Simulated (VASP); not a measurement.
CuO: single point with PBE

CuO:

```
Cu O
1.0
     2.10818   -2.10550    0.04507
     2.10818    2.10550    0.04507
    -0.11337    0.00000    5.16116
Cu O
2 2
Direct
  0.50000 0.00000 0.50000
  0.00000 0.50000 0.00000
  0.50015 0.49985 0.25000
  0.49985 0.50015 0.75000
```

```yaml
Program: VASP 6.6.1
Task: single point
Functional: PBE
Potentials_or_basis: VASP PAW PBE potentials, release 64 (Cu, O)
Cutoff: 520 eV
k_mesh: 14 × 14 × 8
Occupations: gaussian, width 0.1 eV
Spin: no spin polarisation
Dipole_correction: no
Further_INCAR_settings: ALGO = Normal; EDIFF = 1e-06; NBANDS = 25
```

| Quantity | Value |
| --- | --- |
| Pressure | -2.4 GPa |
| Band gap on the k mesh | zero (bands 17 and 18 overlap by 1.19 eV) |

Stress tensor (GPa, compression positive):
```
-2.51  0.00  0.00
 0.00 -2.48  0.00
 0.00  0.00 -2.18
```

Levels at points of the mesh, in eV from the Fermi level:
```csv
k point,band 14,band 15,band 16,band 17,band 18,band 19,band 20,band 21
"(0.00, 0.00, 0.00)",-2.27,-2.22,-1.82,0.65,0.65,1.32,6.04,7.17
"(0.50, 0.00, 0.00)",-1.83,-1.54,-1.46,0.20,0.46,3.83,5.72,6.28
"(0.50, 0.50, 0.00)",-2.30,-1.61,-1.19,-1.19,1.07,2.21,7.21,9.61
"(0.00, 0.00, 0.50)",-2.19,-1.52,-1.52,0.11,0.11,3.38,3.38,11.53
"(0.50, 0.00, 0.50)",-2.28,-1.97,-1.79,-0.21,0.65,4.36,5.76,8.17
"(0.50, 0.50, 0.50)",-1.83,-1.40,-1.40,-0.54,-0.54,4.04,4.04,10.12
```

Wall time 2.5 min on 1 thread of Intel(R) Xeon(R) 6975P-C (Granite Rapids) (shared host), peak memory 0.47 GiB.

Caveat: semilocal functionals often make such compounds metallic where correlation or magnetic order opens a gap, which also shifts bond lengths. With open d or f shells a metallic result of PBE can be an artefact of self-interaction; +U or a hybrid may open a gap.
